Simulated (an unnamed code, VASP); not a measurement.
## One calculation of As, two programs

```
CELL_PARAMETERS angstrom
3.57166 0.00000 0.00000
-1.78583 3.09315 0.00000
0.00000 0.00000 3.39468
ATOMIC_POSITIONS crystal
As 0.66667 0.33333 0.25000
As 0.33333 0.66667 0.75000
```

Alike in both runs: task relaxation of cell and atoms; functional PBE; k mesh 6 × 6 × 6; occupations gaussian, width 0.1 eV; no spin polarisation.

|  | VASP | unnamed code |
| --- | --- | --- |
| version | VASP 6.6.1 | unnamed code |
| potentials or method | VASP PAW PBE potentials, release 64 (As) | scalar-relativistic, plane waves, PAW |
| plane-wave cutoff (eV) | 500 | 420 |
| valence electrons in the cell | 10 | 30 |

```tsv
	VASP	unnamed code	unnamed code less VASP
gap on the k mesh at the Fermi level, each at its own relaxed structure (eV)	none	none	-
relaxed volume (Å³/atom)	20.97	20.91	-0.065
relaxed length of the cell vector where the two differ most in proportion (Å)	3.566	3.558	-0.0079
```

A gap of «none» marks a metal or a gap that the smearing closes. VASP's potentials hold 10 valence electrons a cell and the unnamed code's 30, so a difference there can come from the potentials and not from the codes.

Time and hardware:

- unnamed code: 6.4 s of wall time on 1 thread of an Arm Neoverse V1, started by `dft run input.yaml --threads 1 --pin off --max-ram 2560MiB --backend cpu --events-out ev --progress --plain --runs-dir out`.

Each time is that of a single run on a shared host, so it is rough. The unnamed code's time covers its whole relaxation, of 5 steps. The unnamed code was a development build. These times show the scale of the cost.
